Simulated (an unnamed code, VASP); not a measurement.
# SiPdRu5 in VASP and in the unnamed code

INCAR

```
PREC = Accurate
ENCUT = 600
EDIFF = 1E-6
ISMEAR = 0
SIGMA = 0.2
LREAL = False
LASPH = True
NELM = 60
ALGO = Normal
ISIF = 3
LWAVE = False
LCHARG = False
GGA = PE
IBRION = 2
NSW = 36
EDIFFG = -0.08
```

The input KPOINTS:

```
Automatic mesh
0
Gamma
  4 4 4
```

POSCAR

```
SiPdRu5
1.0
    0.0000000000      3.6758268900      3.6758268900
    3.6758268900      0.0000000000      3.6758268900
    3.6758268900      3.6758268900      0.0000000000
Si Ru Pd
1 5 1
Direct
    0.7500000000      0.7500000000      0.7500000000
    0.1007794300      0.1007794300      0.1007794300
    0.1007794300      0.1007794300      0.6976617200
    0.1007794300      0.6976617200      0.1007794300
    0.6976617200      0.1007794300      0.1007794300
    0.5000000000      0.5000000000      0.5000000000
    0.2500000000      0.2500000000      0.2500000000
```

Input for the unnamed code:

```yaml
crystal:
  lattice:
    - [0.0, 3.67582689, 3.67582689]
    - [3.67582689, 0.0, 3.67582689]
    - [3.67582689, 3.67582689, 0.0]
  atoms:
    - { symbol: Si, position: [0.75, 0.75, 0.75] }
    - { symbol: Ru, position: [0.10077943, 0.10077943, 0.10077943] }
    - { symbol: Ru, position: [0.10077943, 0.10077943, 0.69766172] }
    - { symbol: Ru, position: [0.10077943, 0.69766172, 0.10077943] }
    - { symbol: Ru, position: [0.69766172, 0.10077943, 0.10077943] }
    - { symbol: Ru, position: [0.5, 0.5, 0.5] }
    - { symbol: Pd, position: [0.25, 0.25, 0.25] }
basis:
  ecutwfc: 420
kpoints:
  mp_grid: { grid: [4, 4, 4] }
hamiltonian:
  xc: pbe
scf:
  occupations: { method: gaussian, width: 0.2 }
  lower_state_search: "off"
output:
  forces: true
  stress: true
  eigenvalues: true
relax:
  adjacent_minimum: "off"
  f_tol: 0.08
  max_steps: 16
  cell: { stress_tol: 0.8 }
```

Alike in both runs: task relaxation of cell and atoms; functional PBE; k mesh 4 × 4 × 4; occupations gaussian, width 0.2 eV; no spin polarisation.

```csv
,VASP,unnamed code
version,VASP 6.6.1,unnamed code
potentials or method,"VASP PAW PBE potentials, release 64 (Si, Ru_pv, Pd), cutoff 600 eV","scalar-relativistic, plane waves, PAW"
valence electrons in the cell,84,102
```

|  | VASP | unnamed code | unnamed code less VASP |
| --- | --- | --- | --- |
| gap on the k mesh at the Fermi level, each at its own relaxed structure (eV) | none | none | - |
| relaxed volume (Å³/atom) | 22.76 | 22.89 | +0.123 |
| relaxed cell length with the largest relative difference (Å) | 6.085 | 6.096 | +0.0109 |

A gap of «none» marks a metal or a gap that the smearing closes. VASP's potentials hold 84 valence electrons a cell and the unnamed code's 102, so a difference there can come from the potentials and not from the codes.

The k mesh is coarse, so the values compare programs but aren't converged. Noted on VASP's run: the volume moved by over 15 %.

How long it took:

- unnamed code: 196 s of wall time on 1 thread of an Intel Xeon at 2.5 GHz (Skylake/Cascade Lake), started by `dft run input.yaml --threads 1 --pin off --max-ram 2560MiB --backend cpu --events-out ev --progress --plain --runs-dir out`.

Each run was timed once on a host shared with other jobs, which can slow it. The unnamed code's time covers its whole relaxation, of 11 steps. The unnamed code was a development build.
